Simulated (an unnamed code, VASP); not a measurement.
# MnSb in VASP and in the unnamed code

The input INCAR:

```
  PREC = Accurate
  ENCUT = 520
  EDIFF = 1E-6
  ISMEAR = 0
  SIGMA = 0.1
  LREAL = False
  LASPH = True
  NELM = 100
  ALGO = Normal
  ISIF = 2
  LWAVE = False
  LCHARG = False
  GGA = PE
  NBANDS = 16
```

File KPOINTS:

```
regular mesh
0
Gamma
  12 12 12
```

POSCAR

```
MnSb
1.0
    3.3181837824      0.0000000000      0.0000000000
    0.0000000000      3.3181837824      0.0000000000
    0.0000000000      0.0000000000      3.3181837824
Mn Sb
1 1
Direct
    0.0000000000      0.0000000000      0.0000000000
    0.5000000000      0.5000000000      0.5000000000
```

Input for the unnamed code:

```yaml
crystal:
  lattice:
    - [3.3181837824, 0.0, 0.0]
    - [0.0, 3.3181837824, 0.0]
    - [0.0, 0.0, 3.3181837824]
  atoms:
    - { symbol: Mn, position: [0.0, 0.0, 0.0] }
    - { symbol: Sb, position: [0.5, 0.5, 0.5] }
basis:
  ecutwfc: 420
kpoints:
  mp_grid: { grid: [12, 12, 12] }
hamiltonian:
  xc: pbe
scf:
  occupations: { method: gaussian, width: 0.1 }
  lower_state_search: "off"
output:
  forces: true
  stress: true
  eigenvalues: true
```

Alike in both runs: task single point; functional PBE; k mesh 12 × 12 × 12; occupations gaussian, width 0.1 eV; no spin polarisation.

```csv
,VASP,unnamed code
version,VASP 6.6.1,unnamed code
potentials or method,"VASP PAW PBE potentials, release 64 (Mn_pv, Sb)","scalar-relativistic, plane waves, PAW"
plane-wave cutoff (eV),520,420
valence electrons in the cell,18,30
```

The unnamed code gave:

- gap on the k mesh at the Fermi level (eV): none
- pressure (GPa): -14.4

Task: What did VASP give for the same quantities?

Result: gap on the k mesh at the Fermi level (eV): none; pressure (GPa): -14.5.

A gap of «none» marks a metal or a gap that the smearing closes. VASP's potentials hold 18 valence electrons a cell and the unnamed code's 30, so a difference there can come from the potentials and not from the codes.

Neither program's run includes spin-orbit coupling.

Run times:

- unnamed code: 2.4 s of wall time on 1 thread of an Arm Neoverse V2, started by `dft run input.yaml --threads 1 --pin off --max-ram 2560MiB --backend cpu --events-out ev --progress --plain --runs-dir out`.

Each time is that of a single run on a shared host, so it is rough. A time includes anything else that the run computed. The unnamed code was a development build.
